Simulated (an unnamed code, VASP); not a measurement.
## ZnS in VASP and in the unnamed code

```xyz
16
Lattice="3.8200 0.0000 0.0000 -1.9100 3.3082 0.0000 0.0000 0.0000 24.9600" Properties=species:S:1:pos:R:3 pbc="T T T"
Zn    0.0000    0.0000    0.0001
Zn    0.0000    0.0000   12.4801
Zn    0.0000    2.2055    3.1182
Zn    1.9100    1.1027   15.5982
Zn    0.0000    2.2055    9.3622
Zn    1.9100    1.1027   21.8422
Zn    0.0000    2.2055   18.7204
Zn    1.9100    1.1027    6.2404
S     0.0000    0.0000    2.3403
S     0.0000    0.0000   14.8203
S     0.0000    2.2055    5.4584
S     1.9100    1.1027   17.9384
S     0.0000    2.2055   11.7021
S     1.9100    1.1027   24.1821
S     0.0000    2.2055   21.0634
S     1.9100    1.1027    8.5834
```

Alike in both runs: functional PBE; k mesh 8 × 8 × 2; occupations fermi-dirac, width 0.02 eV; no spin polarisation.

The unnamed code relaxed the structure, and its values are those at the end. VASP's run is a single point on that final structure, the one shown.

```csv
,VASP,unnamed code
version,VASP 6.6.1,unnamed code
potentials or method,"VASP PAW PBE potentials, release 64 (Zn, S)","plane-wave PAW, scalar-relativistic"
plane-wave cutoff (eV),520,420
valence electrons in the cell,144,144
```

The unnamed code gave:

* gap on the k mesh at the Fermi level (eV): 2.13
* pressure (GPa): 1.7
* rms of the force components (eV/Å): 0.004

**Question.** Estimate VASP's values.

**Answer.** gap on the k mesh at the Fermi level (eV): 2.14; pressure (GPa): 1.8; rms of the force components (eV/Å): 0.004.

The unnamed code's warnings: stress scf threshold loose.

Run times:

|  | VASP | unnamed code |
| --- | --- | --- |
| wall time | not given | 64 s |
| run on | 1 core | 1 thread |
| processor | Intel Xeon 8259CL | AMD EPYC 9R14 (Zen 4) |
| launch command | `mpirun -np 1 vasp_std > vasp.out` | `dft run input.yaml --threads 1 --pin off --max-ram 3072MiB --backend cpu --events-out ev --progress --plain --runs-dir out` |

Each time is that of a single run on a shared host, so it is rough. The unnamed code's time covers its whole relaxation, of 2 steps. The unnamed code was a development build.
